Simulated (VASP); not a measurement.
# NbH2 (I4/mmm) in VASP: a series of runs

The runs below take NbH2 through single point, with PBEsol.

Program: VASP 6.6.1. These are calculated values, not measurements. Logs are shortened: lines on timing, memory, paths and dates and some standing lists are left out, and cuts for length are marked.

### 1 The cell of the first run

It takes space group I4/mmm (No. 139, tetragonal). Conventional cell: a = 3.227 Å, b = 3.227 Å, c = 4.609 Å, α = 90.00°, β = 90.00°, γ = 90.00°. Within 2.6 Å of Nb (site symmetry 4/mmm) lie 8 H at 1.98 Å. H (site symmetry -4m2) has 4 Nb at 1.98 Å and 6 H at 2.28 to 2.30 Å within 2.6 Å.

### 2 Single point, PBEsol

The input, INCAR:

```
SYSTEM = NbH2
PREC = Accurate ; ENCUT = 500
EDIFF = 1E-6 ; ISMEAR = 1
SIGMA = 0.15 ; LREAL = .False.
LASPH = .True. ; NELM = 120
ALGO = Normal ; ISIF = 2
LWAVE = .False. ; LCHARG = .False.
GGA = PS ; NBANDS = 14
GGA_COMPAT = .False.
```

The input, KPOINTS:

```
Automatic mesh
0
Gamma
  13 13 13
  0 0 0
```

The input, POSCAR:

```
NbH2
1.0
    0.0000000000      2.2815000000      2.3043150000
    2.2815000000      0.0000000000      2.3043150000
    2.2815000000      2.2815000000      0.0000000000
Nb H
1 2
Direct
    0.0000000000      0.0000000000      0.0000000000
    0.2500000000      0.2500000000      0.2500000000
    0.7500000000      0.7500000000      0.7500000000
```

Potentials or basis: VASP PAW PBE potentials, release 64 (Nb_sv, H).

The run is started by

```console
> cat potpaw_PBE.64/Nb_sv/POTCAR potpaw_PBE.64/H/POTCAR > POTCAR
> mpirun -np 1 vasp_std > vasp.out
```

OUTCAR:

```text
SYSTEM = NbH2
   PREC = Accurate
   ENCUT = 500
   EDIFF = 1E-6
   ISMEAR = 1
   LREAL = .False.
   LASPH = .True.
   NELM = 120
   ISIF = 2
   GGA = PS

 ion  position               nearest neighbor table
   1  0.000  0.000  0.000-
   2  0.250  0.250  0.250-
   3  0.750  0.750  0.750-

  LATTYP: Found a body centered tetragonal cell.
 ALAT       =     3.2265282426
 C/A-ratio  =     1.4283556980

  Lattice vectors:

 A1 = (  -2.2815000000,   0.0000000000,   2.3043150000)
 A2 = (   2.2815000000,   0.0000000000,   2.3043150000)
 A3 = (   0.0000000000,   2.2815000000,  -2.3043150000)

Analysis of symmetry for initial positions (statically):
=====================================================================
 Subroutine PRICEL returns:
 Original cell was already a primitive cell.

 Routine SETGRP: Setting up the symmetry group for a
 body centered tetragonal supercell.

 Subroutine GETGRP returns: Found 16 space group operations
 (whereof 16 operations were pure point group operations)
 out of a pool of 16 trial point group operations.

The static configuration has the point symmetry D_4h.

Analysis of symmetry for dynamics (positions and initial velocities):
=====================================================================
 Subroutine PRICEL returns:
 Original cell was already a primitive cell.

 Routine SETGRP: Setting up the symmetry group for a
 body centered tetragonal supercell.

 Subroutine GETGRP returns: Found 16 space group operations
 (whereof 16 operations were pure point group operations)
 out of a pool of 16 trial point group operations.

The dynamic configuration has the point symmetry D_4h.

 Subroutine INISYM returns: Found 16 space group operations
 (whereof 16 operations are pure point group operations),
 and found     1 'primitive' translations

----------------------------------------------------------------------------------------

                                     Primitive cell

  volume of cell :      23.9890

  direct lattice vectors                    reciprocal lattice vectors
     0.000000000  2.281500000  2.304315000    -0.219154065  0.219154065  0.216984223
     2.281500000  0.000000000  2.304315000     0.219154065 -0.219154065  0.216984223
     2.281500000  2.281500000  0.000000000     0.219154065  0.219154065 -0.216984223

  length of vectors
     3.242701014  3.242701014  3.226528243     0.378337365  0.378337365  0.378337365

  position of ions in fractional coordinates (direct lattice)
     0.000000000  0.000000000  0.000000000
     0.250000000  0.250000000  0.250000000
     0.750000000  0.750000000  0.750000000

  ion indices of the primitive-cell ions
   primitive index   ion index
                 1           1
                 2           2
                 3           3

----------------------------------------------------------------------------------------

 KPOINTS: Automatic mesh

Automatic generation of k-mesh.
 Grid dimensions read from file:
 generate k-points for:   13   13   13

 Generating k-lattice:

  Cartesian coordinates                     Fractional coordinates (reciprocal lattice)
    -0.016858005  0.016858005  0.016691094     0.076923077  0.000000000  0.000000000
     0.016858005 -0.016858005  0.016691094     0.000000000  0.076923077  0.000000000
     0.016858005  0.016858005 -0.016691094     0.000000000  0.000000000  0.076923077

  Length of vectors
     0.029102874  0.029102874  0.029102874

  Shift w.r.t. Gamma in fractional coordinates (k-lattice)
     0.000000000  0.000000000  0.000000000

 Subroutine IBZKPT returns following result:
 ===========================================

 Found    196 irreducible k-points:

 Following reciprocal coordinates:
            Coordinates               Weight
  0.000000  0.000000  0.000000      1.000000
  0.076923 -0.000000  0.000000      8.000000
  0.153846 -0.000000  0.000000      8.000000
  0.230769 -0.000000  0.000000      8.000000
  0.307692 -0.000000  0.000000      8.000000
  0.384615 -0.000000  0.000000      8.000000
[... 16 lines left out ...]
  0.384615  0.153846  0.000000      8.000000
  0.461538  0.153846  0.000000      8.000000
 [... further k-points ...]
   k-points           NKPTS =    196   k-points in BZ     NKDIM =    196   number of bands    NBANDS=     14
   number of dos      NEDOS =    301   number of ions     NIONS =      3
   total plane-waves  NPLWV =  13824
   dimension x,y,z NGX =    24 NGY =   24 NGZ =   24
   dimension x,y,z NGXF=    48 NGYF=   48 NGZF=   48
   ions per type =               1   2
   NGX,Y,Z   is equivalent  to a cutoff of  12.30, 12.30, 12.37 a.u.
   NGXF,Y,Z  is equivalent  to a cutoff of  24.61, 24.61, 24.73 a.u.
 SYSTEM =  NbH2
   PREC   = accura    normal or accurate (medium, high low for compatibility)
   ISTART =      0    job   : 0-new  1-cont  2-samecut
   ICHARG =      2    charge: 1-file 2-atom 10-const
   ISPIN  =      1    spin polarized calculation?
   LNONCOLLINEAR =      F non collinear calculations
   LSORBIT =      F    spin-orbit coupling
   LASPH  =      T    aspherical Exc in radial PAW
   ENCUT  =  500.0 eV  36.75 Ry    6.06 a.u.   5.91  5.91  5.88*2*pi/ulx,y,z
   NELM   =    120;   NELMIN=  2; NELMDL= -5     # of ELM steps
   EDIFF  = 0.1E-05   stopping-criterion for ELM
   LREAL  =      F    real-space projection
   EDIFFG = 0.1E-04   stopping-criterion for IOM
   NSW    =      0    number of steps for IOM
   IBRION =     -1    ionic relax: 0-MD 1-quasi-New 2-CG
   NFREE  =      0    steps in history (QN), initial steepest desc. (CG)
   ISIF   =      2    stress and relaxation
   ISYM   =      2    0-nonsym 1-usesym 2-fastsym
   POTIM  = 0.5000    time-step for ionic-motion
   TEBEG  =    0.0;   TEEND  =   0.0 temperature during run
   PSTRESS=    0.0 pullay stress
   NELECT =      15.0000    total number of electrons
   NUPDOWN=      -1.0000    fix difference up-down
   EMIN   =  10.00;   EMAX   =-10.00  energy-range for DOS
   EFERMI =   0.00;   METHOD = LEGACY
   ISMEAR =     1;   SIGMA  =   0.15  broadening in eV -4-tet -1-fermi 0-gaus
   EFERMI_NEDOS =   21; number of points for ismear=-14 and -15
   IALGO  =     38    algorithm
   IMIX   =      4    mixing-type and parameters
     AMIX     =   0.40;   BMIX     =  1.00
     AMIX_MAG =   1.60;   BMIX_MAG =  1.00
  volume/ion in A,a.u.               =       8.00        53.96
  Fermi-wavevector in a.u.,A,eV,Ry     =   1.399913  2.645452 26.664097  1.959756
  Thomas-Fermi vector in A             =   2.522925
   LORBIT       =      0    0 simple, 1 ext, 2 COOP (PROOUT), +10 PAW based schemes
   GGA     = PS    functional components
   LHFCALC =     F    Hartree Fock is set to
   AEXX    =    0.0000 exact exchange contribution
   IVDW    =     0    specifies the selected vdW correction
   LEPSILON=     F    determine dielectric tensor
   LRPA    =     F    only Hartree local field effects (RPA)
 non-spin polarized calculation
 Methfessel and Paxton  Order N= 1 SIGMA  =   0.15
  energy-cutoff  :      500.00
  volume of cell :       23.99
 maximum number of plane-waves:       628
   NGX = 11   NGY = 11   NGZ = 11

 number of electron      15.0000001 magnetization

 Free energy of the ion-electron system (eV)
  ---------------------------------------------------
  ext. energy  EPLUGINS =         0.00000000
  ---------------------------------------------------
  free energy    TOTEN  =       -18.47677260 eV

  energy without entropy =      -18.47598721  energy(sigma->0) =      -18.47651081

 E-fermi :   9.7099     XC(G=0): -12.1145

 val. band max:        9.6929447805   @ k =   0.3846   0.2308   0.1538
 cond. band min:       9.7122799226   @ k =  -0.1538   0.2308   0.1538
 fundamental gap:      0.0193351421
 Fermi energy:         9.7098678849

 k-point     1 :       0.0000    0.0000    0.0000
  band No.  band energies     occupation
      1     -45.6054      2.00000
      2     -21.4134      2.00000
      3     -21.4062      2.00000
      4     -21.4062      2.00000
      5      -0.9049      2.00000
      6       8.3272      2.00000
      7       8.3970      2.00000
      8       8.3970      2.00000
      9       8.6715      2.00000
     10      10.9043     -0.00000
     11      11.0285     -0.00000
     12      21.9575      0.00000
     13      22.8297      0.00000
     14      23.0728      0.00000

 k-point     2 :       0.0769   -0.0000    0.0000
  band No.  band energies     occupation
      1     -45.6008      2.00000
      2     -21.4489      2.00000
      3     -21.4158      2.00000
      4     -21.4109      2.00000
      5      -0.7446      2.00000
      6       7.0350      2.00000
      7       8.4310      2.00000
      8       8.4787      2.00000
      9      10.2061     -0.00003
     10      10.8402     -0.00000
     11      10.9581     -0.00000
     12      20.6326      0.00000
     13      23.2173      0.00000
     14      23.3896      0.00000

 k-point     3 :       0.1538   -0.0000    0.0000
  band No.  band energies     occupation
      1     -45.5879      2.00000
      2     -21.5582      2.00000
      3     -21.4302      2.00000
      4     -21.4237      2.00000
      5      -0.2953      2.00000
      6       5.8201      2.00000
      7       8.6214      2.00000
      8       8.6755      2.00000
      9      10.7348     -0.00000
     10      10.8312     -0.00000
     11      11.9678     -0.00000
     12      19.2149      0.00000
     13      24.1027      0.00000
     14      24.2770      0.00000
[... 324 lines left out ...]
 k-point    23 :       0.3846    0.1538    0.0000
  band No.  band energies     occupation
      1     -45.5349      2.00000
      2     -21.9032      2.00000
      3     -21.5391      2.00000
      4     -21.5120      2.00000
      5       1.6369      2.00000
      6       3.9308      2.00000
      7       8.0737      2.00000
      8       9.3039      2.00088
      9      11.0625     -0.00000
     10      12.1027     -0.00000
     11      15.8884      0.00000
     12      17.8872      0.00000
     13      19.5486      0.00000
     14      21.8866      0.00000

 k-point    24 :       0.4615    0.1538    0.0000
  band No.  band energies     occupation
      1     -45.5221      2.00000
      2     -21.9889      2.00000
      3     -21.5735      2.00000
      4     -21.5172      2.00000
      5       1.8727      2.00000
      6       4.1329      2.00000
      7       7.8249      2.00000
      8       9.1860      2.00001
      9      11.9772     -0.00000
     10      12.3612     -0.00000
     11      15.7885      0.00000
     12      16.8013      0.00000
     13      19.5307      0.00000
     14      21.3697      0.00000

 [... further k-points ...]

------------------------ aborting loop because EDIFF is reached ----------------------------------------

  FORCE on cell =-STRESS in cart. coord.  units (eV):
  Direction    XX          YY          ZZ          XY          YZ          ZX
  --------------------------------------------------------------------------------------
  -------------------------------------------------------------------------------------
  Total       -1.0549532     -1.0549532     -1.2492927      0.0000000     -0.0000000      0.0000000
  in kB      -70.4581129    -70.4581129    -83.4376401      0.0000000     -0.0000000      0.0000000
  external PRESSURE =     -74.7846219 kB  Pullay stress =       0.0000000 kB

 VOLUME and BASIS-vectors are now :
 -----------------------------------------------------------------------------
  energy-cutoff  :      500.00
  volume of cell :       23.99
      direct lattice vectors                 reciprocal lattice vectors
     0.000000000  2.281500000  2.304315000    -0.219154065  0.219154065  0.216984223
     2.281500000  0.000000000  2.304315000     0.219154065 -0.219154065  0.216984223
     2.281500000  2.281500000  0.000000000     0.219154065  0.219154065 -0.216984223

 POSITION                                       TOTAL-FORCE (eV/Angst)
 -----------------------------------------------------------------------------------
      0.00000      0.00000      0.00000        -0.000000      0.000000     -0.000000
      1.14075      1.14075      1.15216         0.000000      0.000000      0.000000
      3.42225      3.42225      3.45647        -0.000000     -0.000000     -0.000000
 -----------------------------------------------------------------------------------
    total drift:                               -0.000000      0.000000      0.000000

  FREE ENERGIE OF THE ION-ELECTRON SYSTEM (eV)
  ---------------------------------------------------
  free  energy   TOTEN  =       -18.4767726048 eV

  energy  without entropy=      -18.4759872136  energy(sigma->0) =      -18.47651081
```

Run time: 36 s. Hardware: 1 thread of Intel Xeon 8481C, shared host; peak memory 0.19 GiB.

Results:

* Free energy: -18.4768 eV
* Pressure: -7.5 GPa
* Band gap on the k mesh: zero (an odd number of electrons rules out a gap without spin polarisation)

Stress tensor (GPa, compression positive):
```
-7.05  0.00  0.00
 0.00 -7.05  0.00
 0.00  0.00 -8.34
```

Levels at points of the mesh, in eV from the Fermi level:
```tsv
k point	band 4	band 5	band 6	band 7	band 8	band 9	band 10	band 11
(0.00, 0.00, 0.00)	-31.12	-10.61	-1.38	-1.31	-1.31	-1.04	1.19	1.32
```

Caveat: the cell stands under tension; the PAW data sets were made with another functional, which shifts forces and pressure a little; an odd number of electrons without spin polarisation forces a metal; a magnetic or distorted state may lie lower.

### 3 Single point, PBEsol

This run uses another cell than the first one, of 7.97 Å³/atom.

The input, INCAR:

```
  ALGO = Normal
  EDIFF = 1E-6
  ENCUT = 500
  GGA = PS
  GGA_COMPAT = F
  ISIF = 2
  ISMEAR = 1
  LASPH = T
  LCHARG = F
  LREAL = F
  LWAVE = F
  NBANDS = 14
  NELM = 120
  PREC = Accurate
  SIGMA = 0.15
```

The input, KPOINTS:

```
k-points
0
Gamma
  13 13 13
```

The input, POSCAR:

```
NbH2
1.0
    0.0000000000      2.2815000000      2.2967100000
    2.2815000000      0.0000000000      2.2967100000
    2.2815000000      2.2815000000      0.0000000000
Nb H
1 2
Direct
    0.0000000000      0.0000000000      0.0000000000
    0.2500000000      0.2500000000      0.2500000000
    0.7500000000      0.7500000000      0.7500000000
```

Potentials or basis: VASP PAW PBE potentials, release 64 (Nb_sv, H).

The run is started by

```console
> cat potpaw_PBE.64/Nb_sv/POTCAR potpaw_PBE.64/H/POTCAR > POTCAR
> mpirun -np 1 vasp_std > vasp.out
```

Run time: 38 s. Hardware: 1 thread of Intel Xeon (Emerald Rapids), shared host; peak memory 0.19 GiB.

It converged, with:

```
Free energy            : -18.4806 eV
Pressure               : -6.9 GPa
Band gap on the k mesh : zero (an odd number of electrons rules out a gap without spin polarisation)
```

Stress tensor (GPa, compression positive):
```
-6.65  0.00  0.00
 0.00 -6.65  0.00
 0.00  0.00 -7.52
```

Levels at points of the mesh, in eV from the Fermi level:
```
           k point  band 4  band 5  band 6  band 7  band 8  band 9  band 10  band 11
(0.00, 0.00, 0.00)  -31.11  -10.63   -1.37   -1.33   -1.33   -1.04     1.22     1.31
```

Caveat: the cell stands under tension; the PAW data sets were made with another functional, which shifts forces and pressure a little; an odd number of electrons without spin polarisation forces a metal; a magnetic or distorted state may lie lower.
